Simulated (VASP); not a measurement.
## ZrB: single point with HSE06

ZrB:

```
Zr B
1.0
     0.00000    2.32500    2.32500
     2.32500    0.00000    2.32500
     2.32500    2.32500    0.00000
Zr B
1 1
Direct
  0.00000 0.00000 0.00000
  0.50000 0.50000 0.50000
```

* Program: VASP 6.6.1
* Task: single point
* Functional: HSE06
* Potentials or basis: VASP PAW PBE potentials, release 64 (Zr_sv, B)
* Cutoff: 420 eV
* k mesh: 8 × 8 × 8
* Occupations: fermi-dirac, width 0.05 eV
* Spin: no spin polarisation

```yaml
Pressure: 34.2 GPa
Band_gap_on_the_k_mesh: zero (an odd number of electrons rules out a gap without spin polarisation)
```

Levels at points of the mesh, in eV from the Fermi level:
| k point | band 5 | band 6 | band 7 | band 8 | band 9 | band 10 | band 11 | band 12 |
| --- | --- | --- | --- | --- | --- | --- | --- | --- |
| (0.00, 0.00, 0.00) | -9.81 | 2.48 | 2.48 | 2.48 | 4.22 | 4.22 | 4.33 | 4.33 |
| (0.50, 0.00, 0.00) | -4.97 | -4.55 | -1.73 | -1.73 | 6.70 | 6.70 | 8.40 | 8.80 |
| (0.50, 0.50, 0.00) | -7.69 | -1.27 | -0.83 | 2.80 | 2.80 | 6.15 | 7.95 | 7.95 |

Run time: 2.2 h on 1 thread of Oxide Virtual Turin-like Processor (shared host), peak memory 0.23 GiB.

Caveat: the cell stands under pressure; the PAW data sets were made with another functional, which shifts forces and pressure a little; an odd number of electrons without spin polarisation forces a metal; a magnetic or distorted state may lie lower.
